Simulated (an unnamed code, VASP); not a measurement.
MoS2: VASP beside the unnamed code

```
Mo S
1.0
     3.27530    0.00000    0.00000
    -1.63765    2.83649    0.00000
     0.00000    0.00000   11.87810
Mo S
2 4
Direct
  0.66667 0.33333 0.25014
  0.33333 0.66667 0.74986
  0.33333 0.66667 0.37960
  0.66667 0.33333 0.87931
  0.33333 0.66667 0.12069
  0.66667 0.33333 0.62040
```

Alike in both runs: task single point; functional PBE; dispersion D3(BJ); k mesh 12 × 12 × 4; occupations gaussian, width 0.05 eV; no spin polarisation.

|  | VASP | unnamed code |
| --- | --- | --- |
| version | VASP 6.6.1 | unnamed code |
| potentials or method | VASP PAW PBE potentials, release 64 (Mo_sv, S) | scalar-relativistic, plane waves, PAW |
| plane-wave cutoff (eV) | 520 | 420 |
| valence electrons in the cell | 52 | 52 |

VASP gave:

- gap on the k mesh at the Fermi level (eV): 0.41
- least direct gap on the mesh (eV): 1.33
- pressure (GPa): -7.6
- traceless stress, the component that is largest in VASP (GPa): 5.85
- rms of the force components (eV/Å): 0.119

Problem. Estimate the unnamed code's values.

Solution. gap on the k mesh at the Fermi level (eV): 0.39; least direct gap on the mesh (eV): 1.32; pressure (GPa): -7.5; traceless stress, the component that is largest in VASP (GPa): 5.88; rms of the force components (eV/Å): 0.114.

Atom by atom the forces differ by 0.005 eV/Å (rms over components).

Cost of the runs:

- unnamed code: 3.7 s of wall time on 4 threads of an Arm Neoverse V1, started by `dft run input.yaml --threads 4 --pin off --max-ram 8192MiB --backend cpu --events-out ev --progress --plain --runs-dir out`.

Each time is that of a single run on a host shared with other jobs, which can slow it. A run may also have computed things that aren't shown. The unnamed code was a development build. These times show the scale of the cost.
